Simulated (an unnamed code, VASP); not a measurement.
# SiNi: VASP beside the unnamed code

```xyz
4
Lattice="2.9030 0.0000 0.0000 0.0000 3.2360 0.0000 0.0000 0.0000 4.6142" Properties=species:S:1:pos:R:3 pbc="T T T"
Ni    1.4515    1.6180    1.5804
Ni    0.0000    0.0000    3.0339
Si    1.4515    1.6180    3.8905
Si    0.0000    0.0000    0.7238
```

Alike in both runs: task single point; functional BLYP; k mesh 9 × 8 × 6; occupations fermi-dirac, width 0.05 eV; collinear spin.

|  | VASP | unnamed code |
| --- | --- | --- |
| version | VASP 6.6.1 | unnamed code |
| potentials or method | VASP PAW PBE potentials, release 64 (Ni_sv_GW, Si) | unnamed-code PAW |
| plane-wave cutoff (eV) | 690 | 420 |
| valence electrons in the cell | 44 | 44 |

The unnamed code gave:

| Item | Value |
| --- | --- |
| gap on the k mesh at the Fermi level (eV) | none |
| pressure (GPa) | 25.4 |
| traceless stress, the component that is largest in VASP (GPa) | -1.14 |
| rms of the force components (eV/Å) | 0.022 |
| net moment per atom (μB) | 0.00 |

**Question.** Which values does VASP return?

**Answer.** gap on the k mesh at the Fermi level (eV): none; pressure (GPa): 25.3; traceless stress, the component that is largest in VASP (GPa): -0.96; rms of the force components (eV/Å): 0.017; net moment per atom (μB): 0.00.

VASP's potentials were made for PBE, not for BLYP. Atom by atom the forces differ by 0.017 eV/Å (rms over components). A gap of «none» marks a metal or a gap that the smearing closes.

Cost of the runs:

- unnamed code: 11 s of wall time on 2 threads of an Arm Neoverse V1, started by `dft run input.yaml --threads 2 --pin off --max-ram 5632MiB --backend cpu --events-out ev --progress --plain --runs-dir out`.

Each time is that of a single run on a shared host, so it is rough. A run may also have computed things that aren't shown. The unnamed code was a development build. These times show the scale of the cost.
